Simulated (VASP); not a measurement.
Write the native input for VASP 6.6.1 that does the following.

| Item | Value |
| --- | --- |
| Task | single point |
| Functional | r2SCAN |
| Potentials or basis | VASP PAW PBE potentials, release 64 (V_sv, C, O) |
| Cutoff | 520 eV |
| k mesh | 7 × 7 × 7 |
| Occupations | fermi-dirac, width 0.1 eV |
| Spin | no spin polarisation |
| Dipole correction | no |
| Further INCAR settings | ALGO = Normal; EDIFF = 1e-07; NBANDS = 46 |

The system is VCO3.

```xyz
10
Lattice="2.2980 3.9803 0.0000 -2.2980 3.9803 0.0000 -2.2980 1.3268 5.0739" Properties=species:S:1:pos:R:3 pbc="T T T"
V     0.0000    0.0000    0.0000
V     0.0000    2.6535    2.5369
C    -2.2980    3.9803    3.8054
C     0.0000    5.3071    1.2685
O    -1.1031    3.9803    3.8054
O    -2.8955    5.0152    3.8054
O    -0.5975    6.9257    3.8054
O    -1.1950    5.3071    1.2685
O     0.5975    4.2722    1.2685
O    -1.7005    2.3616    1.2685
```

These files were run (other wordings do the same):

POSCAR

```
VCO3
1.0
    2.2980304800      3.9803043000      0.0000000000
   -2.2980304800      3.9803043000      0.0000000000
   -2.2980304800      1.3267654200      5.0738803600
V C O
2 2 6
Direct
    0.0000000000      0.0000000000      0.0000000000
    0.5000000000      0.0000000000      0.5000000000
    0.2500000000      0.5000000000      0.7500000000
    0.7500000000      0.5000000000      0.2500000000
    0.5100000000      0.2400000000      0.7500000000
    0.2500000000      0.7600000000      0.7500000000
    0.9900000000      0.5000000000      0.7500000000
    0.4900000000      0.7600000000      0.2500000000
    0.7500000000      0.2400000000      0.2500000000
    0.0100000000      0.5000000000      0.2500000000
```

INCAR.step1

```
SYSTEM = VCO3
PREC = Accurate
ENCUT = 520
ISMEAR = -1
SIGMA = 0.1
LREAL = .False.
LASPH = .True.
NELM = 100
NBANDS = 46
GGA = PE
ALGO = Normal
EDIFF = 1E-4
LWAVE = .True.
LCHARG = .False.
```

INCAR.step2

```
SYSTEM = VCO3
PREC = Accurate
ENCUT = 520
EDIFF = 1E-7
ISMEAR = -1
SIGMA = 0.1
LREAL = .False.
LASPH = .True.
NELM = 100
ALGO = Normal
ISIF = 2
LWAVE = .False.
LCHARG = .True.
METAGGA = R2SCAN
LMIXTAU = .True.
LELF = .True.
LVHAR = .True.
NBANDS = 46
ISTART = 1
```

KPOINTS

```
Automatic mesh
0
Gamma
  7 7 7
  0 0 0
```

Potentials or basis: VASP PAW PBE potentials, release 64 (V_sv, C, O).

Run with:

```bash
$ cat potpaw_PBE.64/V_sv/POTCAR potpaw_PBE.64/C/POTCAR potpaw_PBE.64/O/POTCAR > POTCAR
$ cp INCAR.step1 INCAR
$ mpirun -np 1 vasp_std > vasp.out
$ cp INCAR.step2 INCAR
$ mpirun -np 1 vasp_std > vasp.out
```

It gave:

```yaml
Pressure: 32.6 GPa
Largest_force: 9.080 eV/Å
Band_gap_on_the_k_mesh: zero (band 35 reaches 7.79 eV, above the bottom of band 36 at 7.70 eV)
```

Caveat: the PAW data sets were made with another functional, which shifts forces and pressure a little; the run has no spin polarisation; semilocal functionals often make such compounds metallic where correlation or magnetic order opens a gap, which also shifts bond lengths.

Run time: 8.5 min on 1 thread of Intel(R) Xeon(R) Platinum 8488C (Sapphire Rapids), on a shared host, peak memory 0.34 GiB.
